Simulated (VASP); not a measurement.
# Cs4AlPb3Br12 (a cell with a defect) in VASP: relaxation of the atoms with PBE

Aim: the relaxation of the atoms of Cs4AlPb3Br12 (a cell with a defect) with PBE.

All numbers are computed with VASP 6.6.1; they aren't measurements. Logs are shortened: lines on timing, memory, paths and dates and some standing lists are left out, and cuts for length are marked.

## (1) The cell of the first run

The cell holds a defect, 20 atoms: a = 10.167 Å, b = 10.167 Å, c = 10.167 Å, α = 109.47°, β = 109.47°, γ = 109.47°.

## (2) Relaxation of the atoms, PBE

Contents of INCAR:

```
  PREC = Accurate
  ENCUT = 520
  EDIFF = 1E-6
  ISMEAR = -1
  SIGMA = 0.01
  LREAL = Auto
  LASPH = True
  NELM = 80
  ALGO = Normal
  ISIF = 2
  LWAVE = False
  LCHARG = False
  GGA = PE
  IBRION = 2
  NSW = 60
  EDIFFG = -0.03
  NELECT = 164.0
  KPAR = 2
```

Contents of KPOINTS:

```
regular mesh
0
Gamma
  2 2 2
```

Contents of POSCAR:

```
Cs4AlPb3Br12
1.0
   -5.8700000000      5.8700000000      5.8700000000
    5.8700000000     -5.8700000000      5.8700000000
    5.8700000000      5.8700000000     -5.8700000000
Cs Al Pb Br
4 1 3 12
Direct
    0.0000000000      0.0000000000      0.0000000000
    0.5000000000      0.5000000000      0.0000000000
    0.5000000000      0.0000000000      0.5000000000
    0.0000000000      0.5000000000      0.5000000000
    0.5000000000      0.5000000000      0.5000000000
    0.0000000000      0.0000000000      0.5000000000
    0.0000000000      0.5000000000      0.0000000000
    0.5000000000      0.0000000000      0.0000000000
    0.5000000000      0.2500000000      0.2500000000
    0.0000000000      0.7500000000      0.2500000000
    0.0000000000      0.2500000000      0.7500000000
    0.5000000000      0.7500000000      0.7500000000
    0.2500000000      0.5000000000      0.2500000000
    0.7500000000      0.0000000000      0.2500000000
    0.7500000000      0.5000000000      0.7500000000
    0.2500000000      0.0000000000      0.7500000000
    0.2500000000      0.2500000000      0.5000000000
    0.7500000000      0.7500000000      0.5000000000
    0.7500000000      0.2500000000      0.0000000000
    0.2500000000      0.7500000000      0.0000000000
```

Potentials or basis: VASP PAW PBE potentials, release 64 (Cs_sv, Al, Pb_d, Br).

Command:

```console
$ cat potpaw_PBE.64/Cs_sv/POTCAR potpaw_PBE.64/Al/POTCAR potpaw_PBE.64/Pb_d/POTCAR potpaw_PBE.64/Br/POTCAR > POTCAR
$ mpirun -np 2 vasp_std > vasp.out
```

OUTCAR:

```text
PREC = Accurate
   ENCUT = 520
   EDIFF = 1E-6
   ISMEAR = -1
   LREAL = Auto
   LASPH = True
   NELM = 80
   ISIF = 2
   GGA = PE
   IBRION = 2
   NSW = 60
   EDIFFG = -0.03
   NELECT = 164.0

 ion  position               nearest neighbor table
   1  0.000  0.000  0.000-
   2  0.500  0.500  0.000-
   3  0.500  0.000  0.500-
   4  0.000  0.500  0.500-
   5  0.500  0.500  0.500-   9 2.94  12 2.94  13 2.94  15 2.94  17 2.94  18 2.94
   6  0.000  0.000  0.500-  10 2.94  11 2.94  14 2.94  16 2.94  17 2.94  18 2.94
   7  0.000  0.500  0.000-  10 2.94  11 2.94  13 2.94  15 2.94  19 2.94  20 2.94
   8  0.500  0.000  0.000-   9 2.94  12 2.94  14 2.94  16 2.94  19 2.94  20 2.94
   9  0.500  0.250  0.250-   5 2.94   8 2.94
  10  0.000  0.750  0.250-   6 2.94   7 2.94
  11  0.000  0.250  0.750-   6 2.94   7 2.94
  12  0.500  0.750  0.750-   5 2.94   8 2.94
  13  0.250  0.500  0.250-   5 2.94   7 2.94
  14  0.750  0.000  0.250-   6 2.94   8 2.94
  15  0.750  0.500  0.750-   5 2.94   7 2.94
  16  0.250  0.000  0.750-   6 2.94   8 2.94
  17  0.250  0.250  0.500-   5 2.94   6 2.94
  18  0.750  0.750  0.500-   5 2.94   6 2.94
  19  0.750  0.250  0.000-   7 2.94   8 2.94
  20  0.250  0.750  0.000-   7 2.94   8 2.94

  LATTYP: Found a body centered cubic cell.
 ALAT       =    11.7400000000

  Lattice vectors:

 A1 = (  -5.8700000000,   5.8700000000,   5.8700000000)
 A2 = (   5.8700000000,  -5.8700000000,   5.8700000000)
 A3 = (   5.8700000000,   5.8700000000,  -5.8700000000)

Analysis of symmetry for initial positions (statically):
=====================================================================
 Subroutine PRICEL returns:
 Original cell was already a primitive cell.

 Routine SETGRP: Setting up the symmetry group for a
 body centered cubic supercell.

 Subroutine GETGRP returns: Found 48 space group operations
 (whereof 12 operations were pure point group operations)
 out of a pool of 48 trial point group operations.

The static configuration has the point symmetry D_3d.
 The point group associated with its full space group is O_h .

Analysis of symmetry for dynamics (positions and initial velocities):
=====================================================================
 Subroutine PRICEL returns:
 Original cell was already a primitive cell.

 Routine SETGRP: Setting up the symmetry group for a
 body centered cubic supercell.

 Subroutine GETGRP returns: Found 48 space group operations
 (whereof 12 operations were pure point group operations)
 out of a pool of 48 trial point group operations.

The dynamic configuration has the point symmetry D_3d.
 The point group associated with its full space group is O_h .

 Subroutine INISYM returns: Found 48 space group operations
 (whereof 12 operations are pure point group operations),
 and found     1 'primitive' translations

----------------------------------------------------------------------------------------

                                     Primitive cell

  volume of cell :     809.0480

  direct lattice vectors                    reciprocal lattice vectors
    -5.870000000  5.870000000  5.870000000     0.000000000  0.085178876  0.085178876
     5.870000000 -5.870000000  5.870000000     0.085178876  0.000000000  0.085178876
     5.870000000  5.870000000 -5.870000000     0.085178876  0.085178876  0.000000000

  length of vectors
    10.167138240 10.167138240 10.167138240     0.120461121  0.120461121  0.120461121

  position of ions in fractional coordinates (direct lattice)
     0.000000000  0.000000000  0.000000000
     0.500000000  0.500000000  0.000000000
     0.500000000  0.000000000  0.500000000
     0.000000000  0.500000000  0.500000000
     0.500000000  0.500000000  0.500000000
     0.000000000  0.000000000  0.500000000
[... 12 lines left out ...]
     0.750000000  0.250000000  0.000000000
     0.250000000  0.750000000  0.000000000

  ion indices of the primitive-cell ions
   primitive index   ion index
                 1           1
                 2           2
                 3           3
                 4           4
                 5           5
                 6           6
[... 12 lines left out ...]
                19          19
                20          20

----------------------------------------------------------------------------------------

 KPOINTS: regular mesh

Automatic generation of k-mesh.
 Grid dimensions read from file:
 generate k-points for:    2    2    2

 Generating k-lattice:

  Cartesian coordinates                     Fractional coordinates (reciprocal lattice)
     0.000000000  0.042589438  0.042589438     0.500000000  0.000000000  0.000000000
     0.042589438  0.000000000  0.042589438     0.000000000  0.500000000  0.000000000
     0.042589438  0.042589438  0.000000000     0.000000000  0.000000000  0.500000000

  Length of vectors
     0.060230561  0.060230561  0.060230561

  Shift w.r.t. Gamma in fractional coordinates (k-lattice)
     0.000000000  0.000000000  0.000000000

 Subroutine IBZKPT returns following result:
 ===========================================

 Found      3 irreducible k-points:

 Following reciprocal coordinates:
            Coordinates               Weight
  0.000000  0.000000  0.000000      1.000000
  0.500000  0.000000  0.000000      6.000000
  0.500000  0.500000  0.500000      1.000000
   k-points           NKPTS =      3   k-points in BZ     NKDIM =      3   number of bands    NBANDS=     98
   number of dos      NEDOS =    301   number of ions     NIONS =     20
   total plane-waves  NPLWV = 512000
   dimension x,y,z NGX =    80 NGY =   80 NGZ =   80
   dimension x,y,z NGXF=   160 NGYF=  160 NGZF=  160
   ions per type =               4   1   3  12
   NGX,Y,Z   is equivalent  to a cutoff of  13.08, 13.08, 13.08 a.u.
   NGXF,Y,Z  is equivalent  to a cutoff of  26.16, 26.16, 26.16 a.u.
 SYSTEM =  unknown system
   PREC   = accura    normal or accurate (medium, high low for compatibility)
   ISTART =      0    job   : 0-new  1-cont  2-samecut
   ICHARG =      2    charge: 1-file 2-atom 10-const
   ISPIN  =      1    spin polarized calculation?
   LNONCOLLINEAR =      F non collinear calculations
   LSORBIT =      F    spin-orbit coupling
   LASPH  =      T    aspherical Exc in radial PAW
   ENCUT  =  520.0 eV  38.22 Ry    6.18 a.u.  18.90 18.90 18.90*2*pi/ulx,y,z
   NELM   =     80;   NELMIN=  2; NELMDL= -5     # of ELM steps
   EDIFF  = 0.1E-05   stopping-criterion for ELM
   LREAL  =      T    real-space projection
   EDIFFG = -.3E-01   stopping-criterion for IOM
   NSW    =     60    number of steps for IOM
   IBRION =      2    ionic relax: 0-MD 1-quasi-New 2-CG
   NFREE  =      1    steps in history (QN), initial steepest desc. (CG)
   ISIF   =      2    stress and relaxation
   ISYM   =      2    0-nonsym 1-usesym 2-fastsym
   POTIM  = 0.5000    time-step for ionic-motion
   TEBEG  =    0.0;   TEEND  =   0.0 temperature during run
   PSTRESS=    0.0 pullay stress
   NELECT =     164.0000    total number of electrons
   NUPDOWN=      -1.0000    fix difference up-down
   EMIN   =  10.00;   EMAX   =-10.00  energy-range for DOS
   EFERMI =   0.00;   METHOD = LEGACY
   ISMEAR =    -1;   SIGMA  =   0.01  broadening in eV -4-tet -1-fermi 0-gaus
   EFERMI_NEDOS =   21; number of points for ismear=-14 and -15
   IALGO  =     38    algorithm
   IMIX   =      4    mixing-type and parameters
     AMIX     =   0.40;   BMIX     =  1.00
     AMIX_MAG =   1.60;   BMIX_MAG =  1.00
  volume/ion in A,a.u.               =      40.45       272.99
  Fermi-wavevector in a.u.,A,eV,Ry     =   0.961682  1.817315 12.583099  0.924832
  Thomas-Fermi vector in A             =   2.091075
   LORBIT       =      0    0 simple, 1 ext, 2 COOP (PROOUT), +10 PAW based schemes
   GGA     = PE    functional components
   LHFCALC =     F    Hartree Fock is set to
   AEXX    =    0.0000 exact exchange contribution
   IVDW    =     0    specifies the selected vdW correction
   LEPSILON=     F    determine dielectric tensor
   LRPA    =     F    only Hartree local field effects (RPA)
 conjugate gradient relaxation of ions
 non-spin polarized calculation
  energy-cutoff  :      520.00
  volume of cell :      809.05
 maximum number of plane-waves:     21769
 NGX is ok and might be reduce to    80

--------------------------------------- Ionic step        1  -------------------------------------------

 number of electron     164.0000045 magnetization

 Free energy of the ion-electron system (eV)
  ---------------------------------------------------
  ext. energy  EPLUGINS =         0.00000000
  ---------------------------------------------------
  free energy    TOTEN  =       -63.16290741 eV

  energy without entropy =      -63.16290432  energy(sigma->0) =      -63.16290586

------------------------ aborting loop because EDIFF is reached ----------------------------------------

  FORCE on cell =-STRESS in cart. coord.  units (eV):
  Direction    XX          YY          ZZ          XY          YZ          ZX
  --------------------------------------------------------------------------------------
  -------------------------------------------------------------------------------------
  Total       -8.2629380     -8.2629380     -8.2629380      0.0000000     -0.0000000      0.0000000
  in kB      -16.3632959    -16.3632959    -16.3632959      0.0000000     -0.0000000      0.0000000
  external PRESSURE =     -16.3632959 kB  Pullay stress =       0.0000000 kB
[... 255 lines left out ...]
  energy  without entropy=      -64.8673062830  energy(sigma->0) =      -64.86730628

--------------------------------------- Ionic step        6  -------------------------------------------

 number of electron     164.0000036 magnetization

 Free energy of the ion-electron system (eV)
  ---------------------------------------------------
  ext. energy  EPLUGINS =         0.00000000
  ---------------------------------------------------
  free energy    TOTEN  =       -64.89104435 eV

  energy without entropy =      -64.89104435  energy(sigma->0) =      -64.89104435

 E-fermi :   0.4937     XC(G=0):  -7.5074

 val. band max:        0.2120697632   @ k =   0.5000   0.5000   0.5000
 cond. band min:       2.0376087748   @ k =   0.5000   0.0000   0.0000
 fundamental gap:      1.8255390116
 Fermi energy:         0.4937044797

 k-point     1 :       0.0000    0.0000    0.0000
  band No.  band energies     occupation
      1     -20.1176      2.00000
      2     -20.1156      2.00000
      3     -20.1156      2.00000
      4     -20.1156      2.00000
      5     -16.2337      2.00000
      6     -16.2291      2.00000
[... 86 lines left out ...]
     93       5.9569      0.00000
     94       5.9569      0.00000

 k-point     2 :       0.5000    0.0000    0.0000
  band No.  band energies     occupation
      1     -20.1165      2.00000
      2     -20.1165      2.00000
      3     -20.1156      2.00000
      4     -20.1156      2.00000
      5     -16.2314      2.00000
      6     -16.2181      2.00000
[... 86 lines left out ...]
     93       5.4651      0.00000
     94       5.9725      0.00000

 k-point     3 :       0.5000    0.5000    0.5000
  band No.  band energies     occupation
      1     -20.1165      2.00000
      2     -20.1165      2.00000
      3     -20.1165      2.00000
      4     -20.1148      2.00000
      5     -16.2324      2.00000
      6     -16.2324      2.00000
[... 86 lines left out ...]
     93       5.8020      0.00000
     94       6.1285      0.00000
 [bands above 94 left out]

------------------------ aborting loop because EDIFF is reached ----------------------------------------

  FORCE on cell =-STRESS in cart. coord.  units (eV):
  Direction    XX          YY          ZZ          XY          YZ          ZX
  --------------------------------------------------------------------------------------
  -------------------------------------------------------------------------------------
  Total       -7.3834725     -7.3834725     -7.3834725     -0.0000000     -0.0000000      0.0000000
  in kB      -14.6216691    -14.6216691    -14.6216691     -0.0000000     -0.0000000      0.0000000
  external PRESSURE =     -14.6216691 kB  Pullay stress =       0.0000000 kB
[... 35 lines left out ...]
  FREE ENERGIE OF THE ION-ELECTRON SYSTEM (eV)
  ---------------------------------------------------
  free  energy   TOTEN  =       -64.8910443481 eV

  energy  without entropy=      -64.8910443481  energy(sigma->0) =      -64.89104435

 reached required accuracy - stopping structural energy minimisation
```

Run time: 23 min. Hardware: 2 MPI ranks of Intel Xeon Platinum 8488C (Sapphire Rapids), shared host; peak memory 1.1 GiB.

What came out:

| Quantity | Value |
| --- | --- |
| Free energy | -64.8910 eV |
| Energy gained by relaxing | 86.4 meV/atom |
| Ionic steps | 6 |
| Largest force after relaxing | 0.011 eV/Å |

Forces on the atoms (eV/Å):
```
Cs   0.000  0.000  0.000
Cs   0.000  0.000  0.000
Cs   0.000  0.000  0.000
Cs   0.000  0.000  0.000
Al   0.000  0.000  0.000
Pb   0.000  0.000  0.000
Pb   0.000  0.000  0.000
Pb   0.000  0.000  0.000
Br   0.011  0.000  0.000
Br   0.000  0.000  0.000
Br   0.000  0.000  0.000
Br  -0.011  0.000  0.000
Br   0.000  0.011  0.000
Br   0.000  0.000  0.000
Br   0.000 -0.011  0.000
Br   0.000  0.000  0.000
Br   0.000  0.000  0.011
Br   0.000  0.000 -0.011
Br   0.000  0.000  0.000
Br   0.000  0.000  0.000
```

Step by step:
| step | energy change (eV) | largest force (eV/Å) | pressure (GPa) |
| --- | --- | --- | --- |
| 1 | 0.0000 | 1.3913 | -1.64 |
| 2 | -0.5280 | 1.2371 | -1.78 |
| 3 | -1.6123 | 0.4804 | -1.70 |
| 4 | 1.4344 | 3.9852 | 1.57 |
| 5 | -1.7044 | 0.2150 | -1.58 |
| 6 | -1.7281 | 0.0108 | -1.46 |

Final structure:
```yaml
crystal:
  lattice:
    - [-5.87000, 5.87000, 5.87000]
    - [5.87000, -5.87000, 5.87000]
    - [5.87000, 5.87000, -5.87000]
  atoms:
    - { symbol: Cs, position: [0.00000, 0.00000, 0.00000] }
    - { symbol: Cs, position: [0.50000, 0.50000, 0.00000] }
    - { symbol: Cs, position: [0.50000, 0.00000, 0.50000] }
    - { symbol: Cs, position: [0.00000, 0.50000, 0.50000] }
    - { symbol: Al, position: [0.50000, 0.50000, 0.50000] }
    - { symbol: Pb, position: [0.00000, 0.00000, 0.50000] }
    - { symbol: Pb, position: [0.00000, 0.50000, 0.00000] }
    - { symbol: Pb, position: [0.50000, 0.00000, 0.00000] }
    - { symbol: Br, position: [0.50000, 0.27940, 0.27940] }
    - { symbol: Br, position: [0.00000, 0.75000, 0.25000] }
    - { symbol: Br, position: [0.00000, 0.25000, 0.75000] }
    - { symbol: Br, position: [0.50000, 0.72060, 0.72060] }
    - { symbol: Br, position: [0.27940, 0.50000, 0.27940] }
    - { symbol: Br, position: [0.75000, 0.00000, 0.25000] }
    - { symbol: Br, position: [0.72060, 0.50000, 0.72060] }
    - { symbol: Br, position: [0.25000, 0.00000, 0.75000] }
    - { symbol: Br, position: [0.27940, 0.27940, 0.50000] }
    - { symbol: Br, position: [0.72060, 0.72060, 0.50000] }
    - { symbol: Br, position: [0.75000, 0.25000, 0.00000] }
    - { symbol: Br, position: [0.25000, 0.75000, 0.00000] }
```

Caveat: the cell carries a net charge on a neutralising background, which shifts energy and pressure; the cell is charged against a uniform background, so pressure and absolute levels hang on convention; spin-orbit coupling is left out, which moves the levels of the heavy elements.
